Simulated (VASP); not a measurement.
Write the native input for VASP 6.6.1 that does the following.

```
Task                   : single point
Functional             : PBE
Potentials or basis    : VASP PAW PBE potentials, release 64 (B, As)
Cutoff                 : 500 eV
k mesh                 : 1 × 1 × 1, shifted
Occupations            : gaussian, width 0.01 eV
Spin                   : no spin polarisation
Dipole correction      : no
Further INCAR settings : ALGO = Normal; EDIFF = 1e-06; NBANDS = 11
```

The structure of BAs lies in POSCAR:

```
BAs
1.0
    0.0000000000      2.4164823900      2.4164823900
    2.4164823900      0.0000000000      2.4164823900
    2.4164823900      2.4164823900      0.0000000000
B As
1 1
Direct
    0.0000000000      0.0000000000      0.0000000000
    0.2720000000      0.2500000000      0.2360000000
```

The input as run:

INCAR

```
SYSTEM = BAs
ALGO = Normal
EDIFF = 1E-6
ENCUT = 500
GGA = PE
GGA_COMPAT = .FALSE.
ISIF = 2
ISMEAR = 0
LASPH = .TRUE.
LCHARG = .FALSE.
LREAL = .FALSE.
LWAVE = .FALSE.
NBANDS = 11
NELM = 120
PREC = Accurate
SIGMA = 0.01
```

KPOINTS

```
Automatic mesh
0
Gamma
  1 1 1
  0.5 0.5 0.5
```

Potentials or basis: VASP PAW PBE potentials, release 64 (B, As).

Launch:

```bash
$ cat potpaw_PBE.64/B/POTCAR potpaw_PBE.64/As/POTCAR > POTCAR
$ mpirun -np 1 vasp_std > vasp.out
```

Results of the run:

```
Pressure               : 6.9 GPa
Largest force          : 1.489 eV/Å
Band gap on the k mesh : 3.88 eV, indirect (least direct gap 3.93 eV)
```

Caveat: the k points lie up to 2.25 Å⁻¹ apart; forces of over 1 eV/Å act on the atoms, so gaps and moduli don't describe the material at rest.

Run time: 8.7 s on 1 thread of Intel Xeon 8259CL, on a shared host, peak memory 0.15 GiB.
